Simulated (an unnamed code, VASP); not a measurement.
**Lu: VASP beside the unnamed code**

```
Lu
1.0
     3.33072    0.00000    0.00000
     0.00000    3.33072    0.00000
     0.00000    0.00000    3.33072
Lu
1
Direct
  0.00000 0.00000 0.00000
```

Alike in both runs: task single point; functional PBE; k mesh 11 × 11 × 11; occupations fermi-dirac, width 0.1 eV; no spin polarisation.

```csv
,VASP,unnamed code
version,VASP 6.6.1,unnamed code
potentials or method,"VASP PAW PBE potentials, release 64 (Lu)","plane waves (420 eV) with PAW, scalar-relativistic"
plane-wave cutoff (eV),520,420
valence electrons in the cell,25,25
```

|  | VASP | unnamed code | unnamed code less VASP |
| --- | --- | --- | --- |
| pressure (GPa) | -2.8 | -2.8 | -0.09 |

Spin-orbit coupling is off throughout.

How long it took:

- unnamed code: 4.5 s of wall time on 1 thread of an Intel Xeon Platinum 8259CL (Skylake/Cascade Lake), started by `dft run input.yaml --threads 1 --pin off --max-ram 3584MiB --backend cpu --events-out ev --progress --plain --runs-dir out`.

Each time is that of a single run on a shared host, so it is rough. A run may also have computed things that aren't shown. The unnamed code was a development build. These times show the scale of the cost.
